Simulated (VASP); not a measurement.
# InAsH2 in VASP: a series of runs

The runs below take InAsH2 through single point, with PBE+D3(BJ).

Program: VASP 6.6.1. These are calculated values, not measurements. Logs are shortened: lines on timing, memory, paths and dates and some standing lists are left out, and cuts for length are marked.

### Step 1. The cell of the first run

The cell holds a slab with vacuum, 4 atoms: a = 4.335 Å, b = 4.335 Å, c = 18.670 Å, α = 90.00°, β = 90.00°, γ = 120.00°.

### Step 2. Single point, PBE+D3(BJ)

INCAR

```
SYSTEM = InAsH2
PREC = Accurate
ENCUT = 400
EDIFF = 1E-6
ISMEAR = 0
SIGMA = 0.05
LREAL = .FALSE.
LASPH = .TRUE.
NELM = 120
ALGO = Normal
ISIF = 2
LWAVE = .FALSE.
LCHARG = .FALSE.
LDIPOL = .TRUE.
IDIPOL = 3
DIPOL = 0.5 0.5 0.270
GGA = PE
IVDW = 12
NBANDS = 18
GGA_COMPAT = .FALSE.
NELMDL = -8
```

KPOINTS

```
Automatic mesh
0
G
  6 6 1
  0 0 0
```

POSCAR

```
InAsH2
1.0
    4.3353547912      0.0000000000      0.0000000000
   -2.1676773956      3.7545273836      0.0000000000
    0.0000000000      0.0000000000     18.6695326066
In As H
1 1 2
Direct
    0.3333333333      0.6666666667      0.2501151317
    0.6666666667      0.3333333333      0.2142528195
   -0.2922482844      0.0000000000      0.3084990250
    0.2922482844      0.0000000000      0.3084990250
```

Potentials or basis: VASP PAW PBE potentials, release 64 (In_d, As, H).

Command:

```console
$ cat potpaw_PBE.64/In_d/POTCAR potpaw_PBE.64/As/POTCAR potpaw_PBE.64/H/POTCAR > POTCAR
$ mpirun -np 1 vasp_std > vasp.out
```

OUTCAR:

```text
SYSTEM = InAsH2
   PREC = Accurate
   ENCUT = 400
   EDIFF = 1E-6
   ISMEAR = 0
   LREAL = .FALSE.
   LASPH = .TRUE.
   NELM = 120
   ISIF = 2
   GGA = PE
   IVDW = 12
   NELMDL = -8
 IVDW          = 12

 ion  position               nearest neighbor table
   1  0.333  0.667  0.250-   4 1.89   3 1.89   2 2.59   2 2.59   2 2.59
   2  0.667  0.333  0.214-   1 2.59   1 2.59   1 2.59
   3  0.708  0.000  0.308-   1 1.89
   4  0.292  0.000  0.308-   1 1.89

  LATTYP: Found a hexagonal cell.
 ALAT       =     4.3353547912
 C/A-ratio  =     4.3063448105

  Lattice vectors:

 A1 = (   4.3353547912,   0.0000000000,   0.0000000000)
 A2 = (  -2.1676773956,   3.7545273836,   0.0000000000)
 A3 = (   0.0000000000,   0.0000000000,  18.6695326066)

Analysis of symmetry for initial positions (statically):
=====================================================================
 Subroutine PRICEL returns:
 Original cell was already a primitive cell.

 Routine SETGRP: Setting up the symmetry group for a
 hexagonal supercell.

 Subroutine GETGRP returns: Found  2 space group operations
 (whereof  2 operations were pure point group operations)
 out of a pool of 24 trial point group operations.

The static configuration has the point symmetry C_1h.

Analysis of symmetry for dynamics (positions and initial velocities):
=====================================================================
 Subroutine PRICEL returns:
 Original cell was already a primitive cell.

 Routine SETGRP: Setting up the symmetry group for a
 hexagonal supercell.

 Subroutine GETGRP returns: Found  2 space group operations
 (whereof  2 operations were pure point group operations)
 out of a pool of 24 trial point group operations.

The dynamic configuration has the point symmetry C_1h.

 Subroutine INISYM returns: Found  2 space group operations
 (whereof  2 operations are pure point group operations),
 and found     1 'primitive' translations

----------------------------------------------------------------------------------------

                                     Primitive cell

  volume of cell :     303.8879

  direct lattice vectors                    reciprocal lattice vectors
     4.335354791  0.000000000  0.000000000     0.230661629  0.133172554  0.000000000
    -2.167677396  3.754527384  0.000000000     0.000000000  0.266345108  0.000000000
     0.000000000  0.000000000 18.669532607     0.000000000  0.000000000  0.053563205

[... 80 lines left out ...]
   NFREE  =      0    steps in history (QN), initial steepest desc. (CG)
   ISIF   =      2    stress and relaxation
   ISYM   =      2    0-nonsym 1-usesym 2-fastsym
   POTIM  = 0.5000    time-step for ionic-motion
   TEBEG  =    0.0;   TEEND  =   0.0 temperature during run
   PSTRESS=    0.0 pullay stress
   NELECT =      20.0000    total number of electrons
   NUPDOWN=      -1.0000    fix difference up-down
   EMIN   =  10.00;   EMAX   =-10.00  energy-range for DOS
   EFERMI =   0.00;   METHOD = LEGACY
   ISMEAR =     0;   SIGMA  =   0.05  broadening in eV -4-tet -1-fermi 0-gaus
   EFERMI_NEDOS =   21; number of points for ismear=-14 and -15
   IALGO  =     38    algorithm
   IMIX   =      4    mixing-type and parameters
     AMIX     =   0.40;   BMIX     =  1.00
     AMIX_MAG =   1.60;   BMIX_MAG =  1.00
  volume/ion in A,a.u.               =      75.97       512.68
  Fermi-wavevector in a.u.,A,eV,Ry     =   0.660968  1.249048  5.944094  0.436879
  Thomas-Fermi vector in A             =   1.733581
   LORBIT       =      0    0 simple, 1 ext, 2 COOP (PROOUT), +10 PAW based schemes
   GGA     = PE    functional components
   LHFCALC =     F    Hartree Fock is set to
   AEXX    =    0.0000 exact exchange contribution
   IVDW    =    12    specifies the selected vdW correction
   LEPSILON=     F    determine dielectric tensor
   LRPA    =     F    only Hartree local field effects (RPA)
 non-spin polarized calculation
 Gauss-broadening in eV      SIGMA  =   0.05
  energy-cutoff  :      400.00
  volume of cell :      303.89
 maximum number of plane-waves:      5540
   NGX = 15   NGY = 15   NGZ = 61

 number of electron      19.9999996 magnetization

 dipolmoment           0.000000      0.000000      0.038036 electrons x Angstroem

 Free energy of the ion-electron system (eV)
  ---------------------------------------------------
  ext. energy  EPLUGINS =         0.00000000
  ---------------------------------------------------
  free energy    TOTEN  =       -10.19372227 eV

  energy without entropy =      -10.19116361  energy(sigma->0) =      -10.19244294

 E-fermi :  -2.7930     XC(G=0):  -2.5722

 val. band max:       -2.8124997002   @ k =   0.5000   0.0000   0.0000
 cond. band min:      -2.6824671890   @ k =   0.3333   0.3333   0.0000
 fundamental gap:      0.1300325112
 Fermi energy:        -2.7930184288

 k-point     1 :       0.0000    0.0000    0.0000
  band No.  band energies     occupation
      1     -17.5546      2.00000
      2     -17.5470      2.00000
      3     -17.4971      2.00000
      4     -17.4201      2.00000
      5     -17.3470      2.00000
      6     -14.5963      2.00000
[... 250 lines left out ...]
      5     -17.3552      2.00000
      6     -13.3457      2.00000
[... 10 lines left out ...]
     17       4.5906      0.00000
     18       4.6814      0.00000

------------------------ aborting loop because EDIFF is reached ----------------------------------------

 vacuum level on the upper side and lower side of the slab       (xc-potential included)         0.098        -0.280

 Edisp (eV)   -0.38546

 E8    (eV) :    -0.1710

  FORCE on cell =-STRESS in cart. coord.  units (eV):
  Direction    XX          YY          ZZ          XY          YZ          ZX
  --------------------------------------------------------------------------------------
  -------------------------------------------------------------------------------------
  Total       0.68773     2.80323     0.23531     0.00000    -0.17280     0.00000
  in kB       3.62590    14.77939     1.24063     0.00000    -0.91105     0.00000
  external pressure =        6.55 kB  Pullay stress =        0.00 kB

 VOLUME and BASIS-vectors are now :
 -----------------------------------------------------------------------------
  energy-cutoff  :      400.00
  volume of cell :      303.89
      direct lattice vectors                 reciprocal lattice vectors
     4.335354791  0.000000000  0.000000000     0.230661629  0.133172554  0.000000000
    -2.167677396  3.754527384  0.000000000     0.000000000  0.266345108  0.000000000
     0.000000000  0.000000000 18.669532607     0.000000000  0.000000000  0.053563205

 POSITION                                       TOTAL-FORCE (eV/Angst)
 -----------------------------------------------------------------------------------
     -0.00000      2.50302      4.66953         0.000000     -0.213959      0.612488
      2.16768      1.25151      4.00000         0.000000      0.230258     -0.578435
      3.06835      0.00000      5.75953         0.616806     -0.008149     -0.017027
      1.26700      0.00000      5.75953        -0.616806     -0.008149     -0.017027
 -----------------------------------------------------------------------------------
    total drift:                               -0.000000      0.000004      0.000077

  FREE ENERGIE OF THE ION-ELECTRON SYSTEM (eV)
  ---------------------------------------------------
  free  energy   TOTEN  =       -10.5791811449 eV

  energy  without entropy=      -10.5766224823  energy(sigma->0) =      -10.57790181

 vacuum level on the upper side and lower side of the slab         2.012         1.594
```

stdout:

```text
POSCAR found type information on POSCAR InAsH
 POSCAR found :  3 types and       4 ions
 scaLAPACK will be used
 LDA part: xc-table for (Slater+PW92), standard interpolation
 POSCAR, INCAR and KPOINTS ok, starting setup
 FFT: planning ... GRIDC
 FFT: planning ... GRID_SOFT
 FFT: planning ... GRID
 WAVECAR not read
 entering main loop
```

It took 1.9 min on 1 thread of Intel Xeon 8481C, shared host; peak memory 0.34 GiB.

Results:

```
Free energy                : -10.5792 eV
Largest force              : 0.649 eV/Å
Band gap on the k mesh     : zero (bands 10 and 11 overlap by 0.26 eV)
Dispersion energy per atom : -0.096 eV
```

Forces on the atoms (eV/Å):
```
In   0.000 -0.214  0.612
As   0.000  0.230 -0.578
H    0.617 -0.008 -0.017
H   -0.617 -0.008 -0.017
```

Levels at points of the mesh, in eV from the Fermi level:
| k point | band 8 | band 9 | band 10 | band 11 | band 12 | band 13 |
| --- | --- | --- | --- | --- | --- | --- |
| (0.00, 0.00, 0.00) | -1.40 | -1.18 | -0.36 | -0.10 | 0.91 | 3.53 |
| (0.50, 0.00, 0.00) | -4.22 | -2.22 | -1.23 | -0.02 | 2.63 | 4.22 |
| (0.00, 0.50, 0.00) | -3.16 | -2.84 | -1.27 | 1.15 | 1.58 | 3.94 |

Caveat: spin-orbit coupling is left out, which moves the levels of the heavy elements.

### Step 3. Single point, PBE+D3(BJ)

INCAR

```
SYSTEM = InAsH2
ALGO = Normal
DIPOL = 0.5 0.5 0.262
EDIFF = 1E-6
ENCUT = 400
GGA = PE
GGA_COMPAT = .FALSE.
IDIPOL = 3
ISIF = 2
ISMEAR = 0
IVDW = 12
LASPH = .TRUE.
LCHARG = .FALSE.
LDIPOL = .TRUE.
LREAL = .FALSE.
LWAVE = .FALSE.
NBANDS = 18
NELM = 120
NELMDL = -8
PREC = Accurate
SIGMA = 0.05
```

KPOINTS

```
k-points
0
G
  6 6 1
  0 0 0
```

POSCAR, as its differences from that of step 2:

```diff
@@ -10,3 +10,3 @@
     0.6666666667      0.3333333333      0.2142528195
-   -0.2922482844      0.0000000000      0.3084990250
-    0.2922482844      0.0000000000      0.3084990250
+   -0.1332070910      0.0000000000      0.2913587995
+    0.1332070910      0.0000000000      0.2913587995
```

Potentials or basis: VASP PAW PBE potentials, release 64 (In_d, As, H).

Command:

```console
$ cat potpaw_PBE.64/In_d/POTCAR potpaw_PBE.64/As/POTCAR potpaw_PBE.64/H/POTCAR > POTCAR
$ mpirun -np 1 vasp_std > vasp.out
```

Wall time 51 s (1 thread of Intel Xeon (Emerald Rapids), shared host); peak memory 0.33 GiB.

Results (log left out):

```
Free energy                : -12.2472 eV
Largest force              : 3.143 eV/Å
Band gap on the k mesh     : 0.93 eV (least direct gap 1.07 eV)
Dispersion energy per atom : -0.106 eV
```

Forces on the atoms (eV/Å):
```
In   0.000 -0.253 -0.485
As   0.000 -0.203 -0.418
H    3.102  0.228  0.451
H   -3.102  0.228  0.451
```

Levels at points of the mesh, in eV from the valence-band top:
```
           k point  band 8  band 9  band 10  band 11  band 12  band 13
(0.00, 0.00, 0.00)   -0.47   -0.40    -0.05     1.02     1.63     3.09
(0.50, 0.00, 0.00)   -3.76   -1.97    -0.92     1.09     4.05     5.19
(0.00, 0.50, 0.00)   -3.20   -2.30    -0.59     1.24     3.89     4.24
```

Caveat: spin-orbit coupling is left out, which moves the levels of the heavy elements.

### Step 4. Single point, PBE+D3(BJ)

INCAR

```
SYSTEM = InAsH2
PREC     = Accurate       ! precision mode
ENCUT    = 400            ! plane-wave cutoff, eV
EDIFF    = 1E-6           ! SCF threshold, eV
ISMEAR   = 0              ! smearing method
SIGMA    = 0.05           ! smearing width, eV
LREAL    = .FALSE.        ! projectors in reciprocal space
LASPH    = .TRUE.         ! aspherical terms in the spheres
NELM     = 120            ! most SCF steps
ALGO     = Normal         ! electronic algorithm
ISIF     = 2              ! what is computed and relaxed
LWAVE    = .FALSE.        ! write WAVECAR
LCHARG   = .TRUE.         ! write CHGCAR
LDIPOL   = .TRUE.       
IDIPOL   = 3            
DIPOL    = 0.5 0.5 0.296
GGA      = PE             ! functional
IVDW     = 12             ! dispersion correction
LELF     = .TRUE.         ! ELF
LVHAR    = .TRUE.       
LVACPOTAV= .TRUE.       
NBANDS   = 18             ! bands
GGA_COMPAT= .FALSE.      
NELMDL   = -8
```

KPOINTS

```
regular mesh
0
G
  6 6 1
  0 0 0
```

POSCAR, as its differences from that of step 3:

```diff
@@ -10,3 +10,3 @@
     0.6666666667      0.3333333333      0.2142528195
-   -0.1332070910      0.0000000000      0.2913587995
-    0.1332070910      0.0000000000      0.2913587995
+   -0.0864981110      0.0000000000      0.3599197017
+    0.0864981110      0.0000000000      0.3599197017
```

Potentials or basis: VASP PAW PBE potentials, release 64 (In_d, As, H).

Command:

```console
$ cat potpaw_PBE.64/In_d/POTCAR potpaw_PBE.64/As/POTCAR potpaw_PBE.64/H/POTCAR > POTCAR
$ mpirun -np 1 vasp_std > vasp.out
```

OUTCAR:

```text
SYSTEM = InAsH2
   PREC = Accurate
   ENCUT = 400
   EDIFF = 1E-6
   ISMEAR = 0
   LREAL = .FALSE.
   LASPH = .TRUE.
   NELM = 120
   ISIF = 2
   GGA = PE
   IVDW = 12
   NELMDL = -8
 IVDW          = 12

 ion  position               nearest neighbor table
   1  0.333  0.667  0.250-   2 2.59   2 2.59   2 2.59
   2  0.667  0.333  0.214-   1 2.59   1 2.59   1 2.59
   3  0.914  0.000  0.360-   4 0.75
   4  0.086  0.000  0.360-   3 0.75

  LATTYP: Found a hexagonal cell.
 ALAT       =     4.3353547912
 C/A-ratio  =     4.3063448105

[... 464 lines left out ...]
  --------------------------------------------------------------------------------------
  -------------------------------------------------------------------------------------
  Total       0.16268     0.12138     0.33867     0.00000     0.12066     0.00000
  in kB       0.85771     0.63994     1.78555     0.00000     0.63613     0.00000
  external pressure =        1.09 kB  Pullay stress =        0.00 kB

 VOLUME and BASIS-vectors are now :
 -----------------------------------------------------------------------------
  energy-cutoff  :      400.00
  volume of cell :      303.89
      direct lattice vectors                 reciprocal lattice vectors
     4.335354791  0.000000000  0.000000000     0.230661629  0.133172554  0.000000000
    -2.167677396  3.754527384  0.000000000     0.000000000  0.266345108  0.000000000
     0.000000000  0.000000000 18.669532607     0.000000000  0.000000000  0.053563205

 POSITION                                       TOTAL-FORCE (eV/Angst)
 -----------------------------------------------------------------------------------
     -0.00000      2.50302      4.66953         0.000000     -0.018126     -0.142699
      2.16768      1.25151      4.00000         0.000000     -0.030603     -0.067978
      3.96035      0.00000      6.71953        -0.144304      0.024364      0.105338
      0.37500      0.00000      6.71953         0.144304      0.024364      0.105338
 -----------------------------------------------------------------------------------
    total drift:                               -0.000000     -0.000007      0.000095

  FREE ENERGIE OF THE ION-ELECTRON SYSTEM (eV)
  ---------------------------------------------------
  free  energy   TOTEN  =       -13.9173047203 eV

  energy  without entropy=      -13.9173047203  energy(sigma->0) =      -13.91730472

 vacuum level on the upper side and lower side of the slab         1.319         2.321
```

stdout:

```text
POSCAR found type information on POSCAR InAsH
 POSCAR found :  3 types and       4 ions
 scaLAPACK will be used
 LDA part: xc-table for (Slater+PW92), standard interpolation
 POSCAR, INCAR and KPOINTS ok, starting setup
 FFT: planning ... GRIDC
 FFT: planning ... GRID_SOFT
 FFT: planning ... GRID
 WAVECAR not read
 entering main loop
 -----------------------------------------------------------------------------
|                                                                             |
|           W    W    AA    RRRRR   N    N  II  N    N   GGGG   !!!           |
|           W    W   A  A   R    R  NN   N  II  NN   N  G    G  !!!           |
|           W    W  A    A  R    R  N N  N  II  N N  N  G       !!!           |
|           W WW W  AAAAAA  RRRRR   N  N N  II  N  N N  G  GGG   !            |
|           WW  WW  A    A  R   R   N   NN  II  N   NN  G    G                |
|           W    W  A    A  R    R  N    N  II  N    N   GGGG   !!!           |
|                                                                             |
|     Did not find any points to average over, which means that no vacuum     |
|     field-free region was found. Please increase the size of  your cell     |
|     in the dimension of the dipole correction to obtain accurate            |
|     workfunction values.                                                    |
|                                                                             |
 -----------------------------------------------------------------------------
```

It took 1.8 min on 1 thread of Intel Xeon (Emerald Rapids), shared host; peak memory 0.33 GiB.

Results:

```
Free energy                : -13.9173 eV
Largest force              : 0.180 eV/Å
Band gap on the k mesh     : 0.86 eV
Dispersion energy per atom : -0.090 eV
```

Forces in eV/Å, atoms in the order of the input:
```
In   0.000 -0.018 -0.143
As   0.000 -0.031 -0.068
H   -0.144  0.024  0.105
H    0.144  0.024  0.105
```

Levels at points of the mesh, in eV from the valence-band top:
| k point | band 6 | band 7 | band 8 | band 9 | band 10 | band 11 | band 12 | band 13 | band 14 | band 15 |
| --- | --- | --- | --- | --- | --- | --- | --- | --- | --- | --- |
| (0.00, 0.00, 0.00) | -10.42 | -6.31 | -1.77 | 0.00 | 0.00 | 0.86 | 4.03 | 4.53 | 4.73 | 4.90 |
| (0.50, 0.00, 0.00) | -9.33 | -6.15 | -4.86 | -1.26 | -0.58 | 1.57 | 2.94 | 4.79 | 6.60 | 6.77 |
| (0.00, 0.50, 0.00) | -9.32 | -6.20 | -4.83 | -1.27 | -0.51 | 1.64 | 3.00 | 5.39 | 5.90 | 6.57 |

Caveat: spin-orbit coupling is left out, which moves the levels of the heavy elements.

### Step 5. Single point, PBE+D3(BJ)

INCAR

```
SYSTEM = InAsH2
PREC = Accurate
ENCUT = 400
EDIFF = 1E-6
ISMEAR = 0
SIGMA = 0.05
LREAL = .False.
LASPH = .True.
NELM = 120
ALGO = Normal
ISIF = 2
LWAVE = .False.
LCHARG = .False.
LDIPOL = .True.
IDIPOL = 3
DIPOL = 0.5 0.5 0.262
GGA = PE
IVDW = 12
NBANDS = 18
GGA_COMPAT = .False.
NELMDL = -8
```

KPOINTS

```
Automatic mesh
0
Gamma
  6 6 1
  0 0 0
```

POSCAR, as its differences from that of step 4:

```diff
@@ -10,3 +10,3 @@
     0.6666666667      0.3333333333      0.2142528195
-   -0.0864981110      0.0000000000      0.3599197017
-    0.0864981110      0.0000000000      0.3599197017
+   -0.1672296813      0.0000000000      0.2913587995
+    0.1672296813      0.0000000000      0.2913587995
```

Command:

```console
$ cat potpaw_PBE.64/In_d/POTCAR potpaw_PBE.64/As/POTCAR potpaw_PBE.64/H/POTCAR > POTCAR
$ mpirun -np 1 vasp_std > vasp.out
```

Wall time 2.2 min (1 thread of Intel Xeon (Emerald Rapids), shared host); peak memory 0.33 GiB.

Results (log left out):

| Quantity | Value |
| --- | --- |
| Free energy | -11.4973 eV |
| Largest force | 1.956 eV/Å |
| Band gap on the k mesh | 0.35 eV (least direct gap 0.53 eV) |
| Dispersion energy per atom | -0.101 eV |

Forces on the atoms (eV/Å):
```
In   0.000 -0.067 -0.220
As   0.000 -0.358 -0.468
H    1.914  0.212  0.344
H   -1.914  0.212  0.344
```

Levels at points of the mesh, in eV from the valence-band top:
```tsv
k point	band 7	band 8	band 9	band 10	band 11	band 12	band 13	band 14
(0.00, 0.00, 0.00)	-5.50	-0.93	-0.87	-0.19	0.35	1.13	3.10	3.88
(0.50, 0.00, 0.00)	-6.67	-3.76	-2.48	-1.32	0.61	3.68	4.59	5.86
(0.00, 0.50, 0.00)	-7.06	-3.01	-2.93	-0.87	0.90	2.75	4.09	5.88
```

Caveat: spin-orbit coupling is left out, which moves the levels of the heavy elements.

### Step 6. Summary

| cell | gap on the mesh (eV) | largest force (eV/Å) |
| --- | --- | --- |
| as given, atomic positions A | none | 0.65 |
| as given, atomic positions B | 0.93 | 3.14 |
| as given, atomic positions C | 0.86 | 0.18 |
| as given, atomic positions D | 0.35 | 1.96 |

Alike in all rows: task single point; level PBE+D3(BJ); potentials or basis VASP PAW PBE potentials, release 64 (In_d, As, H); no spin polarisation; k mesh 6 × 6 × 1; cutoff (eV) 400; smearing gaussian 0.05 eV.

Caveats: spin-orbit coupling is left out, which moves the levels of the heavy elements.

Total energies depend on the potentials used, so only differences within one code and one set of settings carry meaning.

The gap in the log of VASP goes by the Fermi energy; the results here count the filled bands.